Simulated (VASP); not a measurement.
# CoSi2 (R-3m) in VASP: notebook

Runs on CoSi2. Level: PBEsol. Tasks: single point.

Everything below comes from runs of VASP 6.6.1. Logs are shortened: lines on timing, memory, paths and dates and some standing lists are left out, and cuts for length are marked.

### Step 1. The cell of the first run

Symmetry: R-3m, No. 166, trigonal system. The conventional cell has a = 3.757 Å, b = 3.757 Å, c = 9.202 Å, α = 90.00°, β = 90.00°, γ = 120.00°. Within 2.7 Å of Co (site symmetry -3m) lie 8 Si at 2.00 to 2.42 Å. Si (site symmetry 3m) has 4 Co at 2.00 to 2.42 Å and 3 Si at 2.36 Å within 2.7 Å.

### Step 2. Single point, PBEsol (atoms displaced along a vibrational mode)

INCAR reads:

```
PREC = Accurate
ENCUT = 520
EDIFF = 1E-7
ISMEAR = 0
SIGMA = 0.15
LREAL = F
LASPH = T
NELM = 100
ALGO = Normal
ISIF = 2
LWAVE = F
LCHARG = F
GGA = PS
NBANDS = 16
```

KPOINTS reads:

```
regular mesh
0
Gamma
  16 16 16
```

POSCAR reads:

```
CoSi2
1.0
    0.0000000000      2.6562539604      2.6562539604
    2.6562539604      0.0000000000      2.6562539604
    2.6562539604      2.6562539604      0.0000000000
Co Si
1 2
Direct
    0.0000000000      0.0000000000      0.0000000000
    0.2173967393      0.2173967393      0.2173967393
    0.7826032607      0.7826032607      0.7826032607
```

Potentials or basis: VASP PAW PBE potentials, release 64 (Co, Si).

On the command line:

```console
$ cat potpaw_PBE.64/Co/POTCAR potpaw_PBE.64/Si/POTCAR > POTCAR
$ mpirun -np 1 vasp_std > vasp.out
```

OUTCAR:

```text
PREC = Accurate
   ENCUT = 520
   EDIFF = 1E-7
   ISMEAR = 0
   LREAL = F
   LASPH = T
   NELM = 100
   ISIF = 2
   GGA = PS

 ion  position               nearest neighbor table
   1  0.000  0.000  0.000-   2 2.00   3 2.00   3 2.42   3 2.42   3 2.42   2 2.42   2 2.42   2 2.42

   2  0.217  0.217  0.217-   1 2.00   3 2.36   3 2.36   3 2.36   1 2.42   1 2.42   1 2.42   3 3.04
                             3 3.04   3 3.04
   3  0.783  0.783  0.783-   1 2.00   2 2.36   2 2.36   2 2.36   1 2.42   1 2.42   1 2.42   2 3.04
                             2 3.04   2 3.04

  LATTYP: Found a face centered cubic cell.
 ALAT       =     5.3125079208

  Lattice vectors:

 A1 = (   0.0000000000,   2.6562539604,   2.6562539604)
 A2 = (   2.6562539604,   0.0000000000,   2.6562539604)
 A3 = (   2.6562539604,   2.6562539604,   0.0000000000)

Analysis of symmetry for initial positions (statically):
=====================================================================
 Subroutine PRICEL returns:
 Original cell was already a primitive cell.

 Routine SETGRP: Setting up the symmetry group for a
 face centered cubic supercell.

 Subroutine GETGRP returns: Found 12 space group operations
 (whereof 12 operations were pure point group operations)
 out of a pool of 48 trial point group operations.

The static configuration has the point symmetry D_3d.

Analysis of symmetry for dynamics (positions and initial velocities):
=====================================================================
 Subroutine PRICEL returns:
 Original cell was already a primitive cell.

 Routine SETGRP: Setting up the symmetry group for a
 face centered cubic supercell.

 Subroutine GETGRP returns: Found 12 space group operations
 (whereof 12 operations were pure point group operations)
 out of a pool of 48 trial point group operations.

The dynamic configuration has the point symmetry D_3d.

 Subroutine INISYM returns: Found 12 space group operations
 (whereof 12 operations are pure point group operations),
 and found     1 'primitive' translations

----------------------------------------------------------------------------------------

                                     Primitive cell

  volume of cell :      37.4834

  direct lattice vectors                    reciprocal lattice vectors
     0.000000000  2.656253960  2.656253960    -0.188235013  0.188235013  0.188235013
     2.656253960  0.000000000  2.656253960     0.188235013 -0.188235013  0.188235013
     2.656253960  2.656253960  0.000000000     0.188235013  0.188235013 -0.188235013

  length of vectors
     3.756510376  3.756510376  3.756510376     0.326032607  0.326032607  0.326032607

  position of ions in fractional coordinates (direct lattice)
     0.000000000  0.000000000  0.000000000
     0.217396739  0.217396739  0.217396739
     0.782603261  0.782603261  0.782603261

  ion indices of the primitive-cell ions
   primitive index   ion index
                 1           1
                 2           2
                 3           3

----------------------------------------------------------------------------------------

 KPOINTS: regular mesh

Automatic generation of k-mesh.
 Grid dimensions read from file:
 generate k-points for:   16   16   16

 Generating k-lattice:

  Cartesian coordinates                     Fractional coordinates (reciprocal lattice)
    -0.011764688  0.011764688  0.011764688     0.062500000  0.000000000  0.000000000
     0.011764688 -0.011764688  0.011764688     0.000000000  0.062500000  0.000000000
     0.011764688  0.011764688 -0.011764688     0.000000000  0.000000000  0.062500000

  Length of vectors
     0.020377038  0.020377038  0.020377038

  Shift w.r.t. Gamma in fractional coordinates (k-lattice)
     0.000000000  0.000000000  0.000000000

 Subroutine IBZKPT returns following result:
 ===========================================

 Found    417 irreducible k-points:

 Following reciprocal coordinates:
            Coordinates               Weight
  0.000000  0.000000  0.000000      1.000000
  0.062500  0.000000  0.000000      6.000000
  0.062500  0.062500  0.062500      2.000000
  0.125000  0.000000  0.000000      6.000000
  0.125000  0.125000  0.125000      2.000000
  0.187500  0.000000  0.000000      6.000000
[... 16 lines left out ...]
  0.062500  0.062500 -0.125000      6.000000
  0.187500  0.125000  0.187500      6.000000
 [... further k-points ...]
   k-points           NKPTS =    417   k-points in BZ     NKDIM =    417   number of bands    NBANDS=     16
   number of dos      NEDOS =    301   number of ions     NIONS =      3
   total plane-waves  NPLWV =  21952
   dimension x,y,z NGX =    28 NGY =   28 NGZ =   28
   dimension x,y,z NGXF=    56 NGYF=   56 NGZF=   56
   ions per type =               1   2
   NGX,Y,Z   is equivalent  to a cutoff of  12.39, 12.39, 12.39 a.u.
   NGXF,Y,Z  is equivalent  to a cutoff of  24.78, 24.78, 24.78 a.u.
 SYSTEM =  unknown system
   PREC   = accura    normal or accurate (medium, high low for compatibility)
   ISTART =      0    job   : 0-new  1-cont  2-samecut
   ICHARG =      2    charge: 1-file 2-atom 10-const
   ISPIN  =      1    spin polarized calculation?
   LNONCOLLINEAR =      F non collinear calculations
   LSORBIT =      F    spin-orbit coupling
   LASPH  =      T    aspherical Exc in radial PAW
   ENCUT  =  520.0 eV  38.22 Ry    6.18 a.u.   6.98  6.98  6.98*2*pi/ulx,y,z
   NELM   =    100;   NELMIN=  2; NELMDL= -5     # of ELM steps
   EDIFF  = 0.1E-06   stopping-criterion for ELM
   LREAL  =      F    real-space projection
   EDIFFG = 0.1E-05   stopping-criterion for IOM
   NSW    =      0    number of steps for IOM
   IBRION =     -1    ionic relax: 0-MD 1-quasi-New 2-CG
   NFREE  =      0    steps in history (QN), initial steepest desc. (CG)
   ISIF   =      2    stress and relaxation
   ISYM   =      2    0-nonsym 1-usesym 2-fastsym
   POTIM  = 0.5000    time-step for ionic-motion
   TEBEG  =    0.0;   TEEND  =   0.0 temperature during run
   PSTRESS=    0.0 pullay stress
   NELECT =      17.0000    total number of electrons
   NUPDOWN=      -1.0000    fix difference up-down
   EMIN   =  10.00;   EMAX   =-10.00  energy-range for DOS
   EFERMI =   0.00;   METHOD = LEGACY
   ISMEAR =     0;   SIGMA  =   0.15  broadening in eV -4-tet -1-fermi 0-gaus
   EFERMI_NEDOS =   21; number of points for ismear=-14 and -15
   IALGO  =     38    algorithm
   IMIX   =      4    mixing-type and parameters
     AMIX     =   0.40;   BMIX     =  1.00
     AMIX_MAG =   1.60;   BMIX_MAG =  1.00
  volume/ion in A,a.u.               =      12.49        84.32
  Fermi-wavevector in a.u.,A,eV,Ry     =   1.257800  2.376897 21.525240  1.582061
  Thomas-Fermi vector in A             =   2.391441
   LORBIT       =      0    0 simple, 1 ext, 2 COOP (PROOUT), +10 PAW based schemes
   GGA     = PS    functional components
   LHFCALC =     F    Hartree Fock is set to
   AEXX    =    0.0000 exact exchange contribution
   IVDW    =     0    specifies the selected vdW correction
   LEPSILON=     F    determine dielectric tensor
   LRPA    =     F    only Hartree local field effects (RPA)
 non-spin polarized calculation
 Gauss-broadening in eV      SIGMA  =   0.15
  energy-cutoff  :      520.00
  volume of cell :       37.48
 maximum number of plane-waves:      1036
   NGX = 13   NGY = 13   NGZ = 13

 number of electron      17.0000005 magnetization

 Free energy of the ion-electron system (eV)
  ---------------------------------------------------
  ext. energy  EPLUGINS =         0.00000000
  ---------------------------------------------------
  free energy    TOTEN  =       -19.59422478 eV

  energy without entropy =      -19.58446663  energy(sigma->0) =      -19.58934571

 E-fermi :  10.3844     XC(G=0): -11.9104

 val. band max:       10.3842991896   @ k =   0.1875   0.1250  -0.2500
 cond. band min:      10.3875961444   @ k =   0.1250   0.1250  -0.0625
 fundamental gap:      0.0032969548
 Fermi energy:        10.3843602590

 k-point     1 :       0.0000    0.0000    0.0000
  band No.  band energies     occupation
      1      -3.2397      2.00000
      2       5.8067      2.00000
      3       5.8067      2.00000
      4       5.9481      2.00000
      5       8.4244      2.00000
      6       8.4244      2.00000
[... 8 lines left out ...]
     15      16.1983      0.00000
     16      19.0022      0.00000

 k-point     2 :       0.0625    0.0000    0.0000
  band No.  band energies     occupation
      1      -3.1815      2.00000
      2       5.6836      2.00000
      3       5.7979      2.00000
      4       5.9633      2.00000
      5       8.3955      2.00000
      6       8.4221      2.00000
[... 8 lines left out ...]
     15      16.1641      0.00000
     16      18.4425      0.00000

 k-point     3 :       0.0625    0.0625    0.0625
  band No.  band energies     occupation
      1      -3.1794      2.00000
      2       5.8458      2.00000
      3       5.8458      2.00000
      4       5.8503      2.00000
      5       8.3835      2.00000
      6       8.3835      2.00000
[... 8 lines left out ...]
     15      16.1305      0.00000
     16      18.6806      0.00000

 k-point     4 :       0.1250    0.0000    0.0000
  band No.  band energies     occupation
      1      -3.0078      2.00000
      2       5.3054      2.00000
      3       5.7709      2.00000
      4       6.0355      2.00000
      5       8.3242      2.00000
      6       8.4241      2.00000
[... 8 lines left out ...]
     15      16.1140      0.00000
     16      18.0419      0.00000

 k-point     5 :       0.1250    0.1250    0.1250
  band No.  band energies     occupation
      1      -2.9998      2.00000
      2       5.5690      2.00000
      3       5.9624      2.00000
      4       5.9624      2.00000
      5       8.2715      2.00000
      6       8.2715      2.00000
[... 8 lines left out ...]
     15      16.1590      0.00000
     16      18.2598      0.00000

 k-point     6 :       0.1875    0.0000    0.0000
  band No.  band energies     occupation
      1      -2.7215      2.00000
      2       4.7198      2.00000
      3       5.7258      2.00000
      4       6.1576      2.00000
      5       8.2378      2.00000
      6       8.4499      2.00000
[... 8 lines left out ...]
     15      16.3110      0.00000
     16      18.0840      0.00000

 k-point     7 :       0.1875    0.1875    0.1875
  band No.  band energies     occupation
      1      -2.7043      2.00000
      2       5.1229      2.00000
      3       6.1550      2.00000
      4       6.1550      2.00000
      5       8.1146      2.00000
      6       8.1146      2.00000
[... 8 lines left out ...]
     15      16.6004      0.00000
     16      18.1678      0.00000

 k-point     8 :       0.2500    0.0000    0.0000
  band No.  band energies     occupation
      1      -2.3279      2.00000
      2       3.9864      2.00000
      3       5.6665      2.00000
      4       6.3156      2.00000
      5       8.1569      2.00000
      6       8.5159      2.00000
[... 8 lines left out ...]
     15      17.0439      0.00000
     16      18.5093      0.00000

 k-point     9 :       0.2500    0.2500    0.2500
  band No.  band energies     occupation
      1      -2.3006      2.00000
      2       4.5190      2.00000
      3       6.4204      2.00000
      4       6.4204      2.00000
      5       7.8315      2.00000
      6       7.9451      2.00000
[... 8 lines left out ...]
     15      17.3985      0.00000
     16      18.4633      0.00000
[... 172 lines left out ...]
 k-point    19 :       0.1250    0.0625    0.0000
  band No.  band energies     occupation
      1      -3.0255      2.00000
      2       5.4385      2.00000
      3       5.7887      2.00000
      4       5.9904      2.00000
      5       8.2713      2.00000
      6       8.4387      2.00000
[... 8 lines left out ...]
     15      16.5521      0.00000
     16      18.2783      0.00000

 k-point    20 :       0.0625    0.0625   -0.0625
  band No.  band energies     occupation
      1      -3.0274      2.00000
      2       5.3741      2.00000
      3       5.7642      2.00000
      4       5.9910      2.00000
      5       8.2694      2.00000
      6       8.4848      2.00000
[... 8 lines left out ...]
     15      16.1007      0.00000
     16      18.2514      0.00000

 k-point    21 :       0.1250    0.0625    0.1250
  band No.  band energies     occupation
      1      -3.0215      2.00000
      2       5.5852      2.00000
      3       5.9018      2.00000
      4       5.9214      2.00000
      5       8.2335      2.00000
      6       8.3746      2.00000
[... 8 lines left out ...]
     15      16.7997      0.00000
     16      18.4390      0.00000

 k-point    22 :       0.1875    0.0625    0.0000
  band No.  band energies     occupation
      1      -2.7761      2.00000
      2       4.9428      2.00000
      3       5.7395      2.00000
      4       6.1156      2.00000
      5       8.1906      2.00000
      6       8.4392      2.00000
[... 8 lines left out ...]
     15      16.5266      0.00000
     16      18.3023      0.00000

 k-point    23 :       0.0625    0.0625   -0.1250
  band No.  band energies     occupation
      1      -2.7794      2.00000
      2       4.8574      2.00000
      3       5.7068      2.00000
      4       6.0808      2.00000
      5       8.1643      2.00000
      6       8.5370      2.00000
[... 8 lines left out ...]
     15      16.3107      0.00000
     16      17.9913      0.00000

 k-point    24 :       0.1875    0.1250    0.1875
  band No.  band energies     occupation
      1      -2.7646      2.00000
      2       5.2408      2.00000
      3       6.0536      2.00000
      4       6.0656      2.00000
      5       8.0648      2.00000
      6       8.2548      2.00000
[... 8 lines left out ...]
     15      17.2761      0.00000
     16      18.3367      0.00000

 [... further k-points ...]

------------------------ aborting loop because EDIFF is reached ----------------------------------------

  FORCE on cell =-STRESS in cart. coord.  units (eV):
  Direction    XX          YY          ZZ          XY          YZ          ZX
  --------------------------------------------------------------------------------------
  -------------------------------------------------------------------------------------
  Total        4.1605797      4.1605797      4.1605797      4.7347310      4.7347310      4.7347310
  in kB      177.8384444    177.8384444    177.8384444    202.3797760    202.3797760    202.3797760
  external PRESSURE =     177.8384444 kB  Pullay stress =       0.0000000 kB

 VOLUME and BASIS-vectors are now :
 -----------------------------------------------------------------------------
  energy-cutoff  :      520.00
  volume of cell :       37.48
      direct lattice vectors                 reciprocal lattice vectors
     0.000000000  2.656253960  2.656253960    -0.188235013  0.188235013  0.188235013
     2.656253960  0.000000000  2.656253960     0.188235013 -0.188235013  0.188235013
     2.656253960  2.656253960  0.000000000     0.188235013  0.188235013 -0.188235013

 POSITION                                       TOTAL-FORCE (eV/Angst)
 -----------------------------------------------------------------------------------
      0.00000      0.00000      0.00000        -0.000000     -0.000000      0.000000
      1.15492      1.15492      1.15492         3.117240      3.117240      3.117240
      4.15759      4.15759      4.15759        -3.117240     -3.117240     -3.117240
 -----------------------------------------------------------------------------------
    total drift:                                0.000000     -0.000000     -0.000000

  FREE ENERGIE OF THE ION-ELECTRON SYSTEM (eV)
  ---------------------------------------------------
  free  energy   TOTEN  =       -19.5942247819 eV

  energy  without entropy=      -19.5844666285  energy(sigma->0) =      -19.58934571
```

Wall time 6.1 min (1 thread of Intel Xeon 8259CL, shared host); peak memory 0.36 GiB.

What came out:

```yaml
Free_energy: -19.5942 eV
Pressure: 17.8 GPa
Largest_force: 5.399 eV/Å
Band_gap_on_the_k_mesh: zero (an odd number of electrons rules out a gap without spin polarisation)
```

Forces in eV/Å, atoms in the order of the input:
```
Co   0.000  0.000  0.000
Si   3.117  3.117  3.117
Si  -3.117 -3.117 -3.117
```

Caveat: the cell differs from its parent crystal (atoms displaced along a vibrational mode); the cell stands under pressure; the PAW data sets were made with another functional, which shifts forces and pressure a little; the run has no spin polarisation.

[end of part 1 of 2]
